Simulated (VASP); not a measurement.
## C: single point with PBE+D3(BJ)

System: C, a slab with vacuum.

```
CELL_PARAMETERS angstrom
2.46570 0.00000 0.00000
-1.23285 2.13536 0.00000
0.00000 0.00000 17.50000
ATOMIC_POSITIONS crystal
C 0.33333 0.66667 0.25714
C 0.66667 0.33333 0.25714
C 0.66667 0.33333 0.51486
C 0.00000 0.00000 0.51486
```

This cell differs from its parent crystal: layers slid over each other.

```json
{
  "Program": "VASP 6.6.1",
  "Task": "single point",
  "Functional": "PBE",
  "Dispersion": "D3(BJ)",
  "Potentials or basis": "VASP PAW PBE potentials, release 64 (C)",
  "Cutoff": "520 eV",
  "k mesh": "15 × 15 × 1",
  "Occupations": "gaussian, width 0.1 eV",
  "Spin": "no spin polarisation",
  "Dipole correction": "yes",
  "Further INCAR settings": "ALGO = Normal; EDIFF = 1e-06; NBANDS = 16; NELMDL = -8"
}
```

```json
{
  "Largest force": "0.021 eV/Å",
  "Band gap on the k mesh": "zero (filled and empty bands touch)",
  "Dispersion energy per atom": "-0.100 eV"
}
```

Forces on the atoms (eV/Å):
```
C    0.000  0.000  0.020
C    0.000  0.000  0.021
C    0.000  0.000 -0.021
C    0.000  0.000 -0.020
```

Levels at points of the mesh, in eV from the Fermi level:
| k point | band 4 | band 5 | band 6 | band 7 | band 8 | band 9 | band 10 | band 11 | band 12 | band 13 |
| --- | --- | --- | --- | --- | --- | --- | --- | --- | --- | --- |
| (0.00, 0.00, 0.00) | -7.54 | -3.05 | -3.05 | -3.05 | -3.05 | 3.13 | 3.77 | 4.35 | 5.69 | 6.85 |

It took 64 s on 1 thread of Intel Xeon 8481C (shared host), peak memory 0.21 GiB.

Caveat: the cell differs from its parent crystal (layers slid over each other).
